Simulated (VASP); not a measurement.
# Nb2PdSe4 (P-3m1) in VASP: a series of runs

Runs on Nb2PdSe4. Level: PBE. Tasks: single point.

Everything below comes from runs of VASP 6.6.1. Logs are shortened: lines on timing, memory, paths and dates and some standing lists are left out, and cuts for length are marked.

## 1. The cell of the first run

The structure is trigonal, space group P-3m1 (No. 164). The conventional cell has a = 3.549 Å, b = 3.549 Å, c = 13.880 Å, α = 90.00°, β = 90.00°, γ = 120.00°. Within 3.4 Å of Nb (site symmetry 3m) lie 6 Se at 2.61 to 2.64 Å and 1 Pd at 3.32 Å. Within 3.6 Å of Pd (site symmetry -3m) lie 6 Se at 2.67 Å and 2 Nb at 3.32 Å and 6 Pd at 3.55 Å. Within 3.4 Å of Se (site symmetry 3m) lie 3 Nb at 2.61 Å and 3 Pd at 2.67 Å and 1 Se at 3.27 Å. Within 3.6 Å of Se (site symmetry 3m) lie 3 Nb at 2.64 Å and 7 Se at 3.27 to 3.55 Å.

## 2. Single point, PBE, collinear spin

File INCAR:

```
  PREC = Accurate
  ENCUT = 520
  EDIFF = 1E-6
  ISMEAR = 0
  SIGMA = 0.1
  LREAL = False
  LASPH = True
  NELM = 150
  ALGO = Normal
  ISIF = 2
  LWAVE = False
  LCHARG = False
  ISPIN = 2
  MAGMOM = 0 0 1 0 0 0 0
  LORBIT = 11
  LMAXMIX = 4
  GGA = PE
  NBANDS = 43
```

File KPOINTS:

```
Automatic mesh
0
Gamma
  6 6 2
```

File POSCAR:

```
Nb2PdSe4
1.0
    3.5488008955      0.0000000000      0.0000000000
   -1.7744004477      3.0733517285      0.0000000000
    0.0000000000      0.0000000000     13.8796596486
Nb Pd Se
2 1 4
Direct
    0.0000000000      0.0000000000      0.2392087770
    0.0000000000      0.0000000000      0.7607912230
    0.0000000000      0.0000000000      0.0000000000
    0.3333333333      0.6666666667      0.1232631375
    0.3333333333      0.6666666667      0.3589484043
    0.6666666667      0.3333333333      0.6410515957
    0.6666666667      0.3333333333      0.8767368625
```

Potentials or basis: VASP PAW PBE potentials, release 64 (Nb_sv, Pd, Se).

Launch:

```console
cat potpaw_PBE.64/Nb_sv/POTCAR potpaw_PBE.64/Pd/POTCAR potpaw_PBE.64/Se/POTCAR > POTCAR
mpirun -np 1 vasp_std > vasp.out
```

OUTCAR:

```text
PREC = Accurate
   ENCUT = 520
   EDIFF = 1E-6
   ISMEAR = 0
   LREAL = False
   LASPH = True
   NELM = 150
   ISIF = 2
   ISPIN = 2
   LORBIT = 11
   GGA = PE

 ion  position               nearest neighbor table
   1  0.000  0.000  0.239-   4 2.61   4 2.61   4 2.61   5 2.64   5 2.64   5 2.64
   2  0.000  0.000  0.761-   7 2.61   7 2.61   7 2.61   6 2.64   6 2.64   6 2.64
   3  0.000  0.000  0.000-   4 2.67   7 2.67   4 2.67   7 2.67   7 2.67   4 2.67
   4  0.333  0.667  0.123-   1 2.61   1 2.61   1 2.61   3 2.67   3 2.67   3 2.67
   5  0.333  0.667  0.359-   1 2.64   1 2.64   1 2.64
   6  0.667  0.333  0.641-   2 2.64   2 2.64   2 2.64
   7  0.667  0.333  0.877-   2 2.61   2 2.61   2 2.61   3 2.67   3 2.67   3 2.67

  LATTYP: Found a hexagonal cell.
 ALAT       =     3.5488008955
 C/A-ratio  =     3.9110843514

  Lattice vectors:

 A1 = (   3.5488008955,   0.0000000000,   0.0000000000)
 A2 = (  -1.7744004477,   3.0733517285,   0.0000000000)
 A3 = (   0.0000000000,   0.0000000000,  13.8796596486)

Analysis of symmetry for initial positions (statically):
=====================================================================
 Subroutine PRICEL returns:
 Original cell was already a primitive cell.

 Routine SETGRP: Setting up the symmetry group for a
 hexagonal supercell.

 Subroutine GETGRP returns: Found 12 space group operations
 (whereof 12 operations were pure point group operations)
 out of a pool of 24 trial point group operations.

The static configuration has the point symmetry D_3d.

Analysis of symmetry for dynamics (positions and initial velocities):
=====================================================================
 Subroutine PRICEL returns:
 Original cell was already a primitive cell.

 Routine SETGRP: Setting up the symmetry group for a
 hexagonal supercell.

 Subroutine GETGRP returns: Found 12 space group operations
 (whereof 12 operations were pure point group operations)
 out of a pool of 24 trial point group operations.

The dynamic configuration has the point symmetry D_3d.

Analysis of structural, dynamic, and magnetic symmetry:
=====================================================================
 Subroutine PRICEL returns:
 Original cell was already a primitive cell.

 Routine SETGRP: Setting up the symmetry group for a
 hexagonal supercell.

 Subroutine GETGRP returns: Found 12 space group operations
 (whereof 12 operations were pure point group operations)
 out of a pool of 24 trial point group operations.

The overall configuration has the point symmetry D_3d.

 Subroutine INISYM returns: Found 12 space group operations
 (whereof 12 operations are pure point group operations),
 and found     1 'primitive' translations

----------------------------------------------------------------------------------------

                                     Primitive cell

  volume of cell :     151.3815

  direct lattice vectors                    reciprocal lattice vectors
     3.548800895  0.000000000  0.000000000     0.281785321  0.162688831  0.000000000
    -1.774400448  3.073351729  0.000000000     0.000000000  0.325377662  0.000000000
     0.000000000  0.000000000 13.879659649     0.000000000  0.000000000  0.072047876

  length of vectors
     3.548800895  3.548800895 13.879659649     0.325377662  0.325377662  0.072047876

  position of ions in fractional coordinates (direct lattice)
     0.000000000  0.000000000  0.239208777
     0.000000000  0.000000000  0.760791223
     0.000000000  0.000000000  0.000000000
     0.333333333  0.666666667  0.123263137
     0.333333333  0.666666667  0.358948404
     0.666666667  0.333333333  0.641051596
     0.666666667  0.333333333  0.876736863

  ion indices of the primitive-cell ions
   primitive index   ion index
                 1           1
                 2           2
                 3           3
                 4           4
                 5           5
                 6           6
                 7           7

----------------------------------------------------------------------------------------

 KPOINTS: Automatic mesh

Automatic generation of k-mesh.
 Grid dimensions read from file:
 generate k-points for:    6    6    2

 Generating k-lattice:

  Cartesian coordinates                     Fractional coordinates (reciprocal lattice)
     0.046964220  0.027114805  0.000000000     0.166666667  0.000000000  0.000000000
     0.000000000  0.054229610  0.000000000     0.000000000  0.166666667  0.000000000
     0.000000000  0.000000000  0.036023938     0.000000000  0.000000000  0.500000000

  Length of vectors
     0.054229610  0.054229610  0.036023938

  Shift w.r.t. Gamma in fractional coordinates (k-lattice)
     0.000000000  0.000000000  0.000000000

 Subroutine IBZKPT returns following result:
 ===========================================

 Found     14 irreducible k-points:

 Following reciprocal coordinates:
            Coordinates               Weight
  0.000000  0.000000  0.000000      1.000000
  0.166667  0.000000  0.000000      6.000000
  0.333333  0.000000  0.000000      6.000000
  0.500000  0.000000  0.000000      3.000000
  0.166667  0.166667  0.000000      6.000000
  0.333333  0.166667  0.000000     12.000000
  0.333333  0.333333  0.000000      2.000000
  0.000000  0.000000  0.500000      1.000000
  0.166667  0.000000  0.500000      6.000000
  0.333333  0.000000  0.500000      6.000000
  0.500000  0.000000  0.500000      3.000000
  0.166667  0.166667  0.500000      6.000000
  0.333333  0.166667  0.500000     12.000000
  0.333333  0.333333  0.500000      2.000000
   k-points           NKPTS =     14   k-points in BZ     NKDIM =     14   number of bands    NBANDS=     43
   number of dos      NEDOS =    301   number of ions     NIONS =      7
   total plane-waves  NPLWV =  84672
   dimension x,y,z NGX =    28 NGY =   28 NGZ =  108
   dimension x,y,z NGXF=    56 NGYF=   56 NGZF=  216
   ions per type =               2   1   4
   NGX,Y,Z   is equivalent  to a cutoff of  13.12, 13.12, 12.94 a.u.
   NGXF,Y,Z  is equivalent  to a cutoff of  26.23, 26.23, 25.87 a.u.
 SYSTEM =  unknown system
   PREC   = accura    normal or accurate (medium, high low for compatibility)
   ISTART =      0    job   : 0-new  1-cont  2-samecut
   ICHARG =      2    charge: 1-file 2-atom 10-const
   ISPIN  =      2    spin polarized calculation?
   LNONCOLLINEAR =      F non collinear calculations
   LSORBIT =      F    spin-orbit coupling
   LASPH  =      T    aspherical Exc in radial PAW
   ENCUT  =  520.0 eV  38.22 Ry    6.18 a.u.   6.60  6.60 25.81*2*pi/ulx,y,z
   NELM   =    150;   NELMIN=  2; NELMDL= -5     # of ELM steps
   EDIFF  = 0.1E-05   stopping-criterion for ELM
   LREAL  =      F    real-space projection
   EDIFFG = 0.1E-04   stopping-criterion for IOM
   NSW    =      0    number of steps for IOM
   IBRION =     -1    ionic relax: 0-MD 1-quasi-New 2-CG
   NFREE  =      0    steps in history (QN), initial steepest desc. (CG)
   ISIF   =      2    stress and relaxation
   ISYM   =      2    0-nonsym 1-usesym 2-fastsym
   POTIM  = 0.5000    time-step for ionic-motion
   TEBEG  =    0.0;   TEEND  =   0.0 temperature during run
   PSTRESS=    0.0 pullay stress
   NELECT =      60.0000    total number of electrons
   NUPDOWN=      -1.0000    fix difference up-down
   EMIN   =  10.00;   EMAX   =-10.00  energy-range for DOS
   EFERMI =   0.00;   METHOD = LEGACY
   ISMEAR =     0;   SIGMA  =   0.10  broadening in eV -4-tet -1-fermi 0-gaus
   EFERMI_NEDOS =   21; number of points for ismear=-14 and -15
   IALGO  =     38    algorithm
   IMIX   =      4    mixing-type and parameters
     AMIX     =   0.40;   BMIX     =  1.00
     AMIX_MAG =   1.60;   BMIX_MAG =  1.00
  volume/ion in A,a.u.               =      21.63       145.94
  Fermi-wavevector in a.u.,A,eV,Ry     =   1.202544  2.272479 19.675552  1.446112
  Thomas-Fermi vector in A             =   2.338322
   LORBIT       =     11    0 simple, 1 ext, 2 COOP (PROOUT), +10 PAW based schemes
   GGA     = PE    functional components
   LHFCALC =     F    Hartree Fock is set to
   AEXX    =    0.0000 exact exchange contribution
   IVDW    =     0    specifies the selected vdW correction
   LEPSILON=     F    determine dielectric tensor
   LRPA    =     F    only Hartree local field effects (RPA)
 spin polarized calculation
 Gauss-broadening in eV      SIGMA  =   0.10
  energy-cutoff  :      520.00
  volume of cell :      151.38
 maximum number of plane-waves:      4132
 NGX is ok and might be reduce to    28
   NGX = 13   NGY = 13   NGZ = 51

 number of electron      60.0000000 magnetization       0.0016585

 Free energy of the ion-electron system (eV)
  ---------------------------------------------------
  ext. energy  EPLUGINS =         0.00000000
  ---------------------------------------------------
  free energy    TOTEN  =       -44.49514068 eV

  energy without entropy =      -44.46047870  energy(sigma->0) =      -44.47780969

 E-fermi :   6.1862     XC(G=0): -10.3010

 val. band max:        6.1433195761   @ k =   0.1667   0.1667   0.5000
 cond. band min:       6.1946167401   @ k =   0.1667   0.1667   0.0000
 fundamental gap:      0.0512971640
 Fermi energy:         6.1861647982

 spin component 1

 k-point     1 :       0.0000    0.0000    0.0000
  band No.  band energies     occupation
      1     -49.2594      1.00000
      2     -49.2594      1.00000
      3     -25.4060      1.00000
      4     -25.4057      1.00000
      5     -25.2220      1.00000
      6     -25.2220      1.00000
[... 34 lines left out ...]
     41      10.1413      0.00000
     42      12.0737      0.00000

 k-point     2 :       0.1667    0.0000    0.0000
  band No.  band energies     occupation
      1     -49.2556      1.00000
      2     -49.2555      1.00000
      3     -25.3947      1.00000
      4     -25.3944      1.00000
      5     -25.2734      1.00000
      6     -25.2734      1.00000
[... 529 lines left out ...]
     41      11.8127      0.00000
     42      12.5656      0.00000

 k-point    14 :       0.3333    0.3333    0.5000
  band No.  band energies     occupation
      1     -49.2419      1.00000
      2     -49.2419      1.00000
      3     -25.3793      1.00000
      4     -25.3793      1.00000
      5     -25.3545      1.00000
      6     -25.3543      1.00000
[... 34 lines left out ...]
     41      12.0386      0.00000
     42      12.0386      0.00000
 Fermi energy:         6.1861647982

 spin component 2

 k-point     1 :       0.0000    0.0000    0.0000
  band No.  band energies     occupation
      1     -49.2594      1.00000
      2     -49.2594      1.00000
      3     -25.4059      1.00000
      4     -25.4056      1.00000
      5     -25.2219      1.00000
      6     -25.2219      1.00000
[... 34 lines left out ...]
     41      10.1414      0.00000
     42      12.0740      0.00000

 k-point     2 :       0.1667    0.0000    0.0000
  band No.  band energies     occupation
      1     -49.2555      1.00000
      2     -49.2555      1.00000
      3     -25.3945      1.00000
      4     -25.3942      1.00000
      5     -25.2733      1.00000
      6     -25.2733      1.00000
[... 529 lines left out ...]
     41      11.8129      0.00000
     42      12.5658      0.00000

 k-point    14 :       0.3333    0.3333    0.5000
  band No.  band energies     occupation
      1     -49.2418      1.00000
      2     -49.2418      1.00000
      3     -25.3792      1.00000
      4     -25.3792      1.00000
      5     -25.3544      1.00000
      6     -25.3542      1.00000
[... 34 lines left out ...]
     41      12.0388      0.00000
     42      12.0388      0.00000
 [bands above 42 left out]

------------------------ aborting loop because EDIFF is reached ----------------------------------------

  FORCE on cell =-STRESS in cart. coord.  units (eV):
  Direction    XX          YY          ZZ          XY          YZ          ZX
  --------------------------------------------------------------------------------------
  -------------------------------------------------------------------------------------
  Total        0.1024838      0.1024838     -0.2165614      0.0000000      0.0000000      0.0000000
  in kB        1.0846585      1.0846585     -2.2920223      0.0000000      0.0000000      0.0000000
  external PRESSURE =      -0.0409018 kB  Pullay stress =       0.0000000 kB

 VOLUME and BASIS-vectors are now :
 -----------------------------------------------------------------------------
  energy-cutoff  :      520.00
  volume of cell :      151.38
      direct lattice vectors                 reciprocal lattice vectors
     3.548800895  0.000000000  0.000000000     0.281785321  0.162688831  0.000000000
    -1.774400448  3.073351729  0.000000000     0.000000000  0.325377662  0.000000000
     0.000000000  0.000000000 13.879659649     0.000000000  0.000000000  0.072047876

 POSITION                                       TOTAL-FORCE (eV/Angst)
 -----------------------------------------------------------------------------------
      0.00000      0.00000      3.32014        -0.000000      0.000000      0.072841
      0.00000      0.00000     10.55952        -0.000000      0.000000     -0.072841
      0.00000      0.00000      0.00000        -0.000000      0.000000      0.000000
     -0.00000      2.04890      1.71085         0.000000     -0.000000      0.004994
     -0.00000      2.04890      4.98208         0.000000     -0.000000     -0.061523
      1.77440      1.02445      8.89758        -0.000000      0.000000      0.061523
      1.77440      1.02445     12.16881        -0.000000      0.000000     -0.004994
 -----------------------------------------------------------------------------------
    total drift:                               -0.000000      0.000000      0.000000

  FREE ENERGIE OF THE ION-ELECTRON SYSTEM (eV)
  ---------------------------------------------------
  free  energy   TOTEN  =       -44.4951406797 eV

  energy  without entropy=      -44.4604787049  energy(sigma->0) =      -44.47780969

 total charge

# of ion       s       p       d       tot
------------------------------------------
    1        2.144   6.008   2.409  10.561
    2        2.144   6.008   2.409  10.561
    3        0.332   0.370   8.663   9.366
    4        1.443   2.373   0.089   3.905
    5        1.471   2.330   0.043   3.845
    6        1.471   2.330   0.043   3.845
    7        1.443   2.373   0.089   3.905
--------------------------------------------------
tot         10.448  21.792  13.745  45.985

 magnetization (x)

# of ion       s       p       d       tot
------------------------------------------
    1        0.000   0.000   0.000   0.000
    2        0.000   0.000   0.000   0.000
    3        0.000  -0.000   0.000   0.000
    4        0.000   0.000  -0.000   0.000
    5       -0.000   0.000   0.000  -0.000
    6       -0.000   0.000   0.000  -0.000
    7        0.000   0.000  -0.000   0.000
--------------------------------------------------
tot          0.000   0.000   0.000   0.000
```

Run time: 8.5 min. Hardware: 1 thread of Intel Xeon 8259CL, shared host; peak memory 0.42 GiB.

What came out:

```
Free energy                                           : -44.4951 eV
Pressure                                              : 0.0 GPa
Largest force                                         : 0.073 eV/Å
Band gap on the k mesh                                : zero (filled and empty bands overlap)
Net moment                                            : 0.00 μB per cell
Valence electrons inside the program's atomic spheres : Nb 10.56; Pd 9.37; Se 3.90, 3.85 (each value once)
```

Forces on the atoms (eV/Å):
```
Nb   0.000  0.000  0.073
Nb   0.000  0.000 -0.073
Pd   0.000  0.000  0.000
Se   0.000  0.000  0.005
Se   0.000  0.000 -0.062
Se   0.000  0.000  0.062
Se   0.000  0.000 -0.005
```

Caveat: this functional lacks dispersion, which binds layers or chains, so the pressure and a relaxed spacing across them are unreliable.

## 3. Single point, PBE, collinear spin

This run uses another cell than the first one, of 21.90 Å³/atom.

File INCAR:

```
PREC     = Accurate       # precision mode
ENCUT    = 520            # plane-wave cutoff, eV
EDIFF    = 1E-7           # SCF threshold, eV
ISMEAR   = 0              # smearing method
SIGMA    = 0.1            # smearing width, eV
LREAL    = F              # projectors in reciprocal space
LASPH    = T              # aspherical terms in the spheres
NELM     = 150            # most SCF steps
ALGO     = Normal         # electronic algorithm
ISIF     = 2              # what is computed and relaxed
LWAVE    = F              # write WAVECAR
LCHARG   = F              # write CHGCAR
ISPIN    = 2              # spin polarisation
MAGMOM   = 0 0 1 0 0 0 0  # initial moments
LORBIT   = 11             # projections on sites
LMAXMIX  = 4              # l up to which the mixer works
GGA      = PE             # functional
NBANDS   = 43             # bands
```

KPOINTS is that of step 2.

File POSCAR:

```
Nb2PdSe4
1.0
    3.5732196119      0.0000000000      0.0000000000
   -1.7866098059      3.0944989572      0.0000000000
    0.0000000000      0.0000000000     13.8630772109
Nb Pd Se
2 1 4
Direct
    0.0000000000      0.0000000000      0.2413431953
    0.0000000000      0.0000000000      0.7586568047
    0.0000000000      0.0000000000      0.0000000000
    0.6666666667      0.3333333333      0.3580144872
    0.3333333333      0.6666666667      0.1228959310
    0.3333333333      0.6666666667      0.6419855128
    0.6666666667      0.3333333333      0.8771040690
```

Potentials or basis: VASP PAW PBE potentials, release 64 (Nb_sv, Pd, Se).

Launch:

```console
cat potpaw_PBE.64/Nb_sv/POTCAR potpaw_PBE.64/Pd/POTCAR potpaw_PBE.64/Se/POTCAR > POTCAR
mpirun -np 1 vasp_std > vasp.out
```

Run time: 18 min. Hardware: 1 thread of Intel Xeon 8259CL, shared host; peak memory 0.43 GiB.

The run converged. Its results:

* Free energy: -43.9685 eV
* Pressure: 0.1 GPa
* Largest force: 0.090 eV/Å
* Band gap on the k mesh: zero (filled and empty bands overlap)
* Net moment: 0.00 μB per cell
* Valence electrons inside the program's atomic spheres: Nb 10.54; Pd 9.35; Se 3.85, 3.89 (each value once)

Forces in eV/Å, atoms in the order of the input:
```
Nb   0.000  0.000 -0.018
Nb   0.000  0.000  0.018
Pd   0.000  0.000  0.000
Se   0.000  0.000  0.078
Se   0.000  0.000 -0.090
Se   0.000  0.000 -0.078
Se   0.000  0.000  0.090
```

Levels at points of the mesh, in eV from the Fermi level:
Spin up:
```tsv
k point	band 28	band 29	band 30	band 31	band 32	band 33
(0.00, 0.00, 0.00)	-0.20	-0.20	-0.16	-0.16	0.14	0.14
(0.50, 0.00, 0.00)	-1.27	-1.12	-0.64	0.18	1.37	1.37
(0.00, 0.00, 0.50)	-0.20	-0.20	-0.16	-0.16	-0.06	0.15
(0.50, 0.00, 0.50)	-1.26	-1.13	-0.66	0.18	1.37	1.37
```
Spin down:
```csv
k point,band 28,band 29,band 30,band 31,band 32,band 33
"(0.00, 0.00, 0.00)",-0.20,-0.20,-0.16,-0.16,0.14,0.14
"(0.50, 0.00, 0.00)",-1.27,-1.12,-0.64,0.18,1.37,1.37
"(0.00, 0.00, 0.50)",-0.20,-0.20,-0.15,-0.15,-0.06,0.15
"(0.50, 0.00, 0.50)",-1.26,-1.13,-0.66,0.18,1.37,1.37
```

Caveat: this functional lacks dispersion, which binds layers or chains, so the pressure and a relaxed spacing across them are unreliable.

The gap in the log of VASP goes by the Fermi energy; the results here count the filled bands.